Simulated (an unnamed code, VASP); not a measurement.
**One calculation of CuO, two programs**

INCAR

```
PREC = Accurate ; ENCUT = 600
EDIFF = 1E-6 ; ISMEAR = -1
SIGMA = 0.025851999786435532 ; LREAL = False
LASPH = True ; NELM = 200
ALGO = Normal ; ISIF = 2
LWAVE = False ; LCHARG = True
ISPIN = 2 ; MAGMOM = 0.46 0.25
LORBIT = 11 ; LMAXMIX = 4
GGA = PE ; LELF = True
LVHAR = True ; NBANDS = 20
GGA_COMPAT = False
```

File KPOINTS:

```
Automatic mesh
0
Gamma
  6 6 6
```

File POSCAR:

```
CuO
1.0
    0.0000000000      2.1165600000      2.1165600000
    2.1165600000      0.0000000000      2.1165600000
    2.1165600000      2.1165600000      0.0000000000
Cu O
1 1
Direct
    0.0000000000      0.0000000000      0.0000000000
    0.5000000000      0.5000000000      0.5000000000
```

Input for the unnamed code:

```yaml
crystal:
  lattice:
    - [0.0, 2.11656, 2.11656]
    - [2.11656, 0.0, 2.11656]
    - [2.11656, 2.11656, 0.0]
  atoms:
    - { symbol: Cu, position: [0.0, 0.0, 0.0], spin: 0.46 }
    - { symbol: O, position: [0.5, 0.5, 0.5], spin: 0.25 }
basis:
  ecutwfc: 420
kpoints:
  mp_grid: { grid: [6, 6, 6] }
hamiltonian:
  xc: pbe
scf:
  occupations: { method: fermi_dirac, width: "300 K" }
  lower_state_search: "off"
  max_iter: 77
output:
  forces: true
  stress: true
  eigenvalues: true
  populations: true
magnetization:
  spin_polarized: true
```

Alike in both runs: task single point; functional PBE; k mesh 6 × 6 × 6; collinear spin.

|  | VASP | unnamed code |
| --- | --- | --- |
| version | VASP 6.6.1 | unnamed code |
| potentials or method | VASP PAW PBE potentials, release 64 (Cu, O) | scalar-relativistic, plane waves, PAW |
| plane-wave cutoff (eV) | 600 | 420 |
| occupations | fermi-dirac, width 0.025852 eV | fermi-dirac |
| valence electrons in the cell | 17 | 25 |

The unnamed code gave:

```
gap on the k mesh at the Fermi level (eV)                     : none
pressure (GPa)                                                : 2.3
net moment per atom (μB)                                      : 0.35
size of the moment on the site where the two differ most (μB) : 0.25
```

Q: What did VASP give for the same quantities?

A: gap on the k mesh at the Fermi level (eV): none; pressure (GPa): 2.4; net moment per atom (μB): 0.35; size of the moment on the site where the two differ most (μB): 0.23.

Site moments also hang on the region over which each program counts them. A gap of «none» marks a metal or a gap that the smearing closes. VASP's potentials hold 17 valence electrons a cell and the unnamed code's 25, so a difference there can come from the potentials and not from the codes.

The k mesh is coarse, so the values compare programs but aren't converged.

Run times:

- unnamed code: 5.8 s of wall time on 1 thread (processor not recorded), started by `dft run input.yaml --threads 1 --pin off --max-ram 1331MiB --backend cpu --events-out ev --progress --plain --runs-dir out`.

Each time is that of a single run on a host shared with other jobs, which can slow it. A run may also have computed things that aren't shown. The unnamed code was a development build. These times show the scale of the cost.
